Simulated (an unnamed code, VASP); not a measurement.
# Ir: VASP beside the unnamed code

The input INCAR:

```
SYSTEM = Ir
ALGO = Normal
EDIFF = 1E-6
ENCUT = 500
GGA = PE
GGA_COMPAT = .FALSE.
ISIF = 2
ISMEAR = 0
ISPIN = 2
IVDW = 12
LASPH = .TRUE.
LCHARG = .FALSE.
LMAXMIX = 4
LORBIT = 11
LREAL = .FALSE.
LWAVE = .FALSE.
MAGMOM = 1 1
NBANDS = 20
NELM = 200
PREC = Accurate
SIGMA = 0.1
```

KPOINTS

```
k-points
0
G
  2 8 4
  0 0 0
```

File POSCAR:

```
Ir
1.0
   12.2384552500      0.0000000000      0.0000000000
    0.0000000000      2.2334312600      0.0000000000
    0.0000000000      0.0000000000      7.1930008000
Ir
2
Direct
    0.2500000000      0.0000000000      0.1639884000
    0.7500000000      0.0000000000      0.8360116000
```

Input for the unnamed code:

```yaml
crystal:
  lattice:
    - [12.23845525, 0.0, 0.0]
    - [0.0, 2.23343126, 0.0]
    - [0.0, 0.0, 7.1930008]
  atoms:
    - { symbol: Ir, position: [0.25, 0.0, 0.1639884], spin: 1.0 }
    - { symbol: Ir, position: [0.75, 0.0, 0.8360116], spin: 1.0 }
basis:
  ecutwfc: 420
kpoints:
  mp_grid: { grid: [2, 8, 4] }
hamiltonian:
  xc: pbe
  dispersion: d3bj
scf:
  occupations: { method: gaussian, width: 0.1 }
  lower_state_search: "off"
output:
  forces: true
  stress: true
  eigenvalues: true
  populations: true
magnetization:
  spin_polarized: true
```

Alike in both runs: task single point; functional PBE; dispersion D3(BJ); k mesh 2 × 8 × 4; occupations gaussian, width 0.1 eV; collinear spin.

```csv
,VASP,unnamed code
version,VASP 6.6.1,unnamed code
potentials or method,"VASP PAW PBE potentials, release 64 (Ir)","scalar-relativistic, plane waves, PAW"
plane-wave cutoff (eV),500,420
valence electrons in the cell,18,34
```

```tsv
	VASP	unnamed code	unnamed code less VASP
gap on the k mesh at the Fermi level (eV)	none	none	-
pressure (GPa)	2.1	2.2	+0.15
traceless stress, the component that is largest in VASP (GPa)	4.51	4.77	+0.261
net moment per atom (μB)	1.47	1.43	-0.046
size of the moment on the site where the two differ most (μB)	1.33	0.97	-0.360
```

Site moments also hang on the region over which each program counts them. A gap of «none» marks a metal or a gap that the smearing closes. VASP's potentials hold 18 valence electrons a cell and the unnamed code's 34, so a difference there can come from the potentials and not from the codes.

Spin-orbit coupling is off throughout.

How long it took:

- unnamed code: 30 s of wall time on 1 thread of an Arm Neoverse V1, started by `dft run input.yaml --threads 1 --pin off --max-ram 2560MiB --backend cpu --events-out ev --progress --plain --runs-dir out`.

Each run was timed once on a host shared with other jobs, which can slow it. A time includes anything else that the run computed. The unnamed code was a development build. These times show the scale of the cost.
